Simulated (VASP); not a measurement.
# Ta (Fm-3m) in VASP: a series of runs

The runs below take Ta through electric field gradients, with PBE.

Everything below comes from runs of VASP 6.6.1. Logs are shortened: lines on timing, memory, paths and dates and some standing lists are left out, and cuts for length are marked.

## Step 1: The cell of the first run

The structure is cubic, space group Fm-3m (No. 225). The conventional cell has a = 4.223 Å, b = 4.223 Å, c = 4.223 Å, α = 90.00°, β = 90.00°, γ = 90.00°. Within 3.9 Å of Ta (site symmetry m-3m) lie 12 Ta at 2.99 Å.

## Step 2: Electric field gradients, PBE

Input file INCAR:

```
PREC = Accurate
ENCUT = 400
EDIFF = 1E-8
ISMEAR = -1
SIGMA = 0.05
LREAL = F
LASPH = T
NELM = 120
ALGO = Normal
ISIF = 2
LWAVE = F
LCHARG = F
GGA = PE
LEFG = T
NBANDS = 12
GGA_COMPAT = F
```

Input file KPOINTS:

```
Automatic mesh
0
Gamma
  14 14 14
```

Input file POSCAR:

```
Ta
1.0
    0.0000000000      2.1113233631      2.1113233631
    2.1113233631      0.0000000000      2.1113233631
    2.1113233631      2.1113233631      0.0000000000
Ta
1
Direct
    0.0000000000      0.0000000000      0.0000000000
```

Potentials or basis: VASP PAW PBE potentials, release 64 (Ta_pv).

Command:

```console
$ cat potpaw_PBE.64/Ta_pv/POTCAR > POTCAR
$ mpirun -np 1 vasp_std > vasp.out
```

OUTCAR:

```text
PREC = Accurate
   ENCUT = 400
   EDIFF = 1E-8
   ISMEAR = -1
   LREAL = F
   LASPH = T
   NELM = 120
   ISIF = 2
   GGA = PE

 ion  position               nearest neighbor table
   1  0.000  0.000  0.000-

  LATTYP: Found a face centered cubic cell.
 ALAT       =     4.2226467262

  Lattice vectors:

 A1 = (   0.0000000000,   2.1113233631,   2.1113233631)
 A2 = (   2.1113233631,   0.0000000000,   2.1113233631)
 A3 = (   2.1113233631,   2.1113233631,   0.0000000000)

Analysis of symmetry for initial positions (statically):
=====================================================================
 Subroutine PRICEL returns:
 Original cell was already a primitive cell.

 Routine SETGRP: Setting up the symmetry group for a
 face centered cubic supercell.

 Subroutine GETGRP returns: Found 48 space group operations
 (whereof 48 operations were pure point group operations)
 out of a pool of 48 trial point group operations.

The static configuration has the point symmetry O_h .

Analysis of symmetry for dynamics (positions and initial velocities):
=====================================================================
 Subroutine PRICEL returns:
 Original cell was already a primitive cell.

 Routine SETGRP: Setting up the symmetry group for a
 face centered cubic supercell.

 Subroutine GETGRP returns: Found 48 space group operations
 (whereof 48 operations were pure point group operations)
 out of a pool of 48 trial point group operations.

The dynamic configuration has the point symmetry O_h .

 Subroutine INISYM returns: Found 48 space group operations
 (whereof 48 operations are pure point group operations),
 and found     1 'primitive' translations

----------------------------------------------------------------------------------------

                                     Primitive cell

  volume of cell :      18.8232

  direct lattice vectors                    reciprocal lattice vectors
     0.000000000  2.111323363  2.111323363    -0.236818295  0.236818295  0.236818295
     2.111323363  0.000000000  2.111323363     0.236818295 -0.236818295  0.236818295
     2.111323363  2.111323363  0.000000000     0.236818295  0.236818295 -0.236818295

  length of vectors
     2.985862135  2.985862135  2.985862135     0.410181320  0.410181320  0.410181320

  position of ions in fractional coordinates (direct lattice)
     0.000000000  0.000000000  0.000000000

  ion indices of the primitive-cell ions
   primitive index   ion index
                 1           1

----------------------------------------------------------------------------------------

 KPOINTS: Automatic mesh

Automatic generation of k-mesh.
 Grid dimensions read from file:
 generate k-points for:   14   14   14

 Generating k-lattice:

  Cartesian coordinates                     Fractional coordinates (reciprocal lattice)
    -0.016915593  0.016915593  0.016915593     0.071428571  0.000000000  0.000000000
     0.016915593 -0.016915593  0.016915593     0.000000000  0.071428571  0.000000000
     0.016915593  0.016915593 -0.016915593     0.000000000  0.000000000  0.071428571

  Length of vectors
     0.029298666  0.029298666  0.029298666

  Shift w.r.t. Gamma in fractional coordinates (k-lattice)
     0.000000000  0.000000000  0.000000000

 Subroutine IBZKPT returns following result:
 ===========================================

 Found    104 irreducible k-points:

 Following reciprocal coordinates:
            Coordinates               Weight
  0.000000  0.000000  0.000000      1.000000
  0.071429  0.000000  0.000000      8.000000
  0.142857  0.000000  0.000000      8.000000
  0.214286  0.000000  0.000000      8.000000
  0.285714  0.000000  0.000000      8.000000
  0.357143  0.000000  0.000000      8.000000
[... 16 lines left out ...]
  0.214286  0.142857  0.000000     24.000000
  0.285714  0.142857  0.000000     24.000000
 [... further k-points ...]
   k-points           NKPTS =    104   k-points in BZ     NKDIM =    104   number of bands    NBANDS=     12
   number of dos      NEDOS =    301   number of ions     NIONS =      1
   total plane-waves  NPLWV =   8000
   dimension x,y,z NGX =    20 NGY =   20 NGZ =   20
   dimension x,y,z NGXF=    40 NGYF=   40 NGZF=   40
   ions per type =               1
   NGX,Y,Z   is equivalent  to a cutoff of  11.14, 11.14, 11.14 a.u.
   NGXF,Y,Z  is equivalent  to a cutoff of  22.27, 22.27, 22.27 a.u.
 SYSTEM =  unknown system
   PREC   = accura    normal or accurate (medium, high low for compatibility)
   ISTART =      0    job   : 0-new  1-cont  2-samecut
   ICHARG =      2    charge: 1-file 2-atom 10-const
   ISPIN  =      1    spin polarized calculation?
   LNONCOLLINEAR =      F non collinear calculations
   LSORBIT =      F    spin-orbit coupling
   LASPH  =      T    aspherical Exc in radial PAW
   ENCUT  =  400.0 eV  29.40 Ry    5.42 a.u.   4.87  4.87  4.87*2*pi/ulx,y,z
   NELM   =    120;   NELMIN=  2; NELMDL= -5     # of ELM steps
   EDIFF  = 0.1E-07   stopping-criterion for ELM
   LREAL  =      F    real-space projection
   EDIFFG = 0.1E-06   stopping-criterion for IOM
   NSW    =      0    number of steps for IOM
   IBRION =     -1    ionic relax: 0-MD 1-quasi-New 2-CG
   NFREE  =      0    steps in history (QN), initial steepest desc. (CG)
   ISIF   =      2    stress and relaxation
   ISYM   =      2    0-nonsym 1-usesym 2-fastsym
   POTIM  = 0.5000    time-step for ionic-motion
   TEBEG  =    0.0;   TEEND  =   0.0 temperature during run
   PSTRESS=    0.0 pullay stress
   NELECT =      11.0000    total number of electrons
   NUPDOWN=      -1.0000    fix difference up-down
   EMIN   =  10.00;   EMAX   =-10.00  energy-range for DOS
   EFERMI =   0.00;   METHOD = LEGACY
   ISMEAR =    -1;   SIGMA  =   0.05  broadening in eV -4-tet -1-fermi 0-gaus
   EFERMI_NEDOS =   21; number of points for ismear=-14 and -15
   IALGO  =     38    algorithm
   IMIX   =      4    mixing-type and parameters
     AMIX     =   0.40;   BMIX     =  1.00
     AMIX_MAG =   1.60;   BMIX_MAG =  1.00
  volume/ion in A,a.u.               =      18.82       127.03
  Fermi-wavevector in a.u.,A,eV,Ry     =   1.368698  2.586464 25.488260  1.873334
  Thomas-Fermi vector in A             =   2.494639
   LORBIT       =      0    0 simple, 1 ext, 2 COOP (PROOUT), +10 PAW based schemes
   GGA     = PE    functional components
   LHFCALC =     F    Hartree Fock is set to
   AEXX    =    0.0000 exact exchange contribution
   IVDW    =     0    specifies the selected vdW correction
   LEPSILON=     F    determine dielectric tensor
   LRPA    =     F    only Hartree local field effects (RPA)
 non-spin polarized calculation
  energy-cutoff  :      400.00
  volume of cell :       18.82
 maximum number of plane-waves:       351
   NGX =  9   NGY =  9   NGZ =  9

 number of electron      11.0000005 magnetization

 Free energy of the ion-electron system (eV)
  ---------------------------------------------------
  ext. energy  EPLUGINS =         0.00000000
  ---------------------------------------------------
  free energy    TOTEN  =       -11.57733244 eV

  energy without entropy =      -11.56754028  energy(sigma->0) =      -11.57243636

 E-fermi :   5.5117     XC(G=0): -12.3976

 val. band max:        5.4986005976   @ k =  -0.0714   0.0714   0.0000
 cond. band min:       5.5319622810   @ k =   0.5000   0.2857   0.0000
 fundamental gap:      0.0333616834
 Fermi energy:         5.5116667694

 k-point     1 :       0.0000    0.0000    0.0000
  band No.  band energies     occupation
      1     -28.1321      2.00000
      2     -28.1321      2.00000
      3     -28.1321      2.00000
      4      -2.6137      2.00000
      5       5.9522      0.00030
      6       5.9522      0.00030
      7       5.9522      0.00030
      8       8.9396      0.00000
      9       8.9396      0.00000
     10      17.9588      0.00000
     11      19.6357      0.00000
     12      22.8042      0.00000

 k-point     2 :       0.0714    0.0000    0.0000
  band No.  band energies     occupation
      1     -28.1855      2.00000
      2     -28.1388      2.00000
      3     -28.1388      2.00000
      4      -2.4099      2.00000
      5       5.7765      0.00997
      6       6.0485      0.00004
      7       6.0485      0.00004
      8       8.8460      0.00000
      9       8.8460      0.00000
     10      18.3847      0.00000
     11      19.6352      0.00000
     12      21.8197      0.00000
[... 316 lines left out ...]
 k-point    24 :       0.2857    0.1429    0.0000
  band No.  band energies     occupation
      1     -28.6454      2.00000
      2     -28.2701      2.00000
      3     -28.2600      2.00000
      4      -0.0763      2.00000
      5       4.2241      2.00000
      6       6.0848      0.00002
      7       7.0126      0.00000
      8       8.2640      0.00000
      9       9.9199      0.00000
     10      19.4219      0.00000
     11      19.6529      0.00000
     12      22.3904      0.00000

 [... further k-points ...]
[... 5 lines left out ...]
  --------------------------------------------------------------------------------------
  -------------------------------------------------------------------------------------
  Total       -0.0045108     -0.0045108     -0.0045108      0.0000000      0.0000000      0.0000000
  in kB       -0.3839418     -0.3839418     -0.3839418      0.0000000      0.0000000      0.0000000
  external PRESSURE =      -0.3839418 kB  Pullay stress =       0.0000000 kB

 VOLUME and BASIS-vectors are now :
 -----------------------------------------------------------------------------
  energy-cutoff  :      400.00
  volume of cell :       18.82
      direct lattice vectors                 reciprocal lattice vectors
     0.000000000  2.111323363  2.111323363    -0.236818295  0.236818295  0.236818295
     2.111323363  0.000000000  2.111323363     0.236818295 -0.236818295  0.236818295
     2.111323363  2.111323363  0.000000000     0.236818295  0.236818295 -0.236818295

 POSITION                                       TOTAL-FORCE (eV/Angst)
 -----------------------------------------------------------------------------------
      0.00000      0.00000      0.00000        -0.000000     -0.000000     -0.000000
 -----------------------------------------------------------------------------------
    total drift:                                0.000000      0.000000      0.000000

  FREE ENERGIE OF THE ION-ELECTRON SYSTEM (eV)
  ---------------------------------------------------
  free  energy   TOTEN  =       -11.5773324443 eV

  energy  without entropy=      -11.5675402756  energy(sigma->0) =      -11.57243636

 Electric field gradients (V/A^2)
---------------------------------------------------------------------
 ion       V_xx      V_yy      V_zz      V_xy      V_xz      V_yz
---------------------------------------------------------------------
   1       0.000    -0.000    -0.000    -0.001    -0.001    -0.001
---------------------------------------------------------------------

 Electric field gradients after diagonalization (V/A^2)
 (convention: |V_zz| > |V_xx| > |V_yy|)
----------------------------------------------------------------------
 ion       V_xx      V_yy      V_zz     asymmetry (V_yy - V_xx)/ V_zz
----------------------------------------------------------------------
   1       0.001     0.001    -0.001       0.000
----------------------------------------------------------------------

           NMR quadrupolar parameters

 Cq : quadrupolar parameter    Cq=e*Q*V_zz/h
 eta: asymmetry parameters     (V_yy - V_xx)/ V_zz
 Q  : nuclear electric quadrupole moment in mb (millibarn)
----------------------------------------------------------------------
 ion       Cq(MHz)       eta       Q (mb)
----------------------------------------------------------------------
   1      -0.000       0.000       1.000
----------------------------------------------------------------------
```

Wall time 22 s (1 thread of Intel Xeon 8259CL, shared host); peak memory 0.13 GiB.

Results:

```yaml
Free_energy: -11.5773 eV
Pressure: 0.0 GPa
```

Caveat: without QUAD_EFG the Cq values of the log hold for a quadrupole moment of 1 mb, not for the nuclei; spin-orbit coupling is left out, which moves the levels of the heavy elements.

## Step 3: Electric field gradients, PBE

Input file INCAR:

```
SYSTEM = Ta
ALGO     = Normal         ! electronic algorithm
EDIFF    = 1E-8           ! SCF threshold, eV
ENCUT    = 400            ! plane-wave cutoff, eV
GGA      = PE             ! functional
GGA_COMPAT= .FALSE.      
ISIF     = 2              ! what is computed and relaxed
ISMEAR   = -1             ! smearing method
LASPH    = .TRUE.         ! aspherical terms in the spheres
LCHARG   = .FALSE.        ! write CHGCAR
LEFG     = .TRUE.       
LREAL    = .FALSE.        ! projectors in reciprocal space
LWAVE    = .FALSE.        ! write WAVECAR
NBANDS   = 12             ! bands
NELM     = 120            ! most SCF steps
PREC     = Accurate       ! precision mode
SIGMA    = 0.05           ! smearing width, eV
```

Input file KPOINTS:

```
k-points
0
G
  14 14 14
  0 0 0
```

POSCAR is that of step 2.

Potentials or basis: VASP PAW PBE potentials, release 64 (Ta_pv).

Command:

```console
$ cat potpaw_PBE.64/Ta_pv/POTCAR > POTCAR
$ mpirun -np 1 vasp_std > vasp.out
```

OUTCAR:

```text
SYSTEM = Ta
   EDIFF = 1E-8
   ENCUT = 400
   GGA = PE
   ISIF = 2
   ISMEAR = -1
   LASPH = .TRUE.
   LREAL = .FALSE.
   NELM = 120
   PREC = Accurate

 ion  position               nearest neighbor table
   1  0.000  0.000  0.000-

  LATTYP: Found a face centered cubic cell.
 ALAT       =     4.2226467262

  Lattice vectors:

 A1 = (   0.0000000000,   2.1113233631,   2.1113233631)
 A2 = (   2.1113233631,   0.0000000000,   2.1113233631)
 A3 = (   2.1113233631,   2.1113233631,   0.0000000000)

[... 563 lines left out ...]
    total drift:                                0.000000      0.000000      0.000000

  FREE ENERGIE OF THE ION-ELECTRON SYSTEM (eV)
  ---------------------------------------------------
  free  energy   TOTEN  =       -11.5773324443 eV

  energy  without entropy=      -11.5675402756  energy(sigma->0) =      -11.57243636

 Electric field gradients (V/A^2)
---------------------------------------------------------------------
 ion       V_xx      V_yy      V_zz      V_xy      V_xz      V_yz
---------------------------------------------------------------------
   1       0.000    -0.000    -0.000    -0.001    -0.001    -0.001
---------------------------------------------------------------------

 Electric field gradients after diagonalization (V/A^2)
 (convention: |V_zz| > |V_xx| > |V_yy|)
----------------------------------------------------------------------
 ion       V_xx      V_yy      V_zz     asymmetry (V_yy - V_xx)/ V_zz
----------------------------------------------------------------------
   1       0.001     0.001    -0.001       0.000
----------------------------------------------------------------------

           NMR quadrupolar parameters

 Cq : quadrupolar parameter    Cq=e*Q*V_zz/h
 eta: asymmetry parameters     (V_yy - V_xx)/ V_zz
 Q  : nuclear electric quadrupole moment in mb (millibarn)
----------------------------------------------------------------------
 ion       Cq(MHz)       eta       Q (mb)
----------------------------------------------------------------------
   1      -0.000       0.000       1.000
----------------------------------------------------------------------
```

stdout:

```text
POSCAR found type information on POSCAR Ta
 POSCAR found :  1 types and       1 ions
 scaLAPACK will be used
 LDA part: xc-table for (Slater+PW92), standard interpolation
 POSCAR, INCAR and KPOINTS ok, starting setup
 FFT: planning ... GRIDC
 FFT: planning ... GRID_SOFT
 FFT: planning ... GRID
 WAVECAR not read
 entering main loop
ion   1
```

Run time: 23 s. Hardware: 1 thread of Intel Xeon 8259CL, shared host; peak memory 0.13 GiB.

What came out:

```yaml
Free_energy: -11.5773 eV
Pressure: 0.0 GPa
```

Levels at points of the mesh, in eV from the Fermi level:
```
           k point  band 3  band 4  band 5  band 6  band 7  band 8
(0.00, 0.00, 0.00)  -33.64   -8.13    0.44    0.44    0.44    3.43
(0.50, 0.00, 0.00)  -33.78   -4.61    0.22    0.22    0.66    5.75
(0.50, 0.50, 0.00)  -34.01   -4.38   -3.34    2.86    5.74    6.44
```

Caveat: without QUAD_EFG the Cq values of the log hold for a quadrupole moment of 1 mb, not for the nuclei; spin-orbit coupling is left out, which moves the levels of the heavy elements.
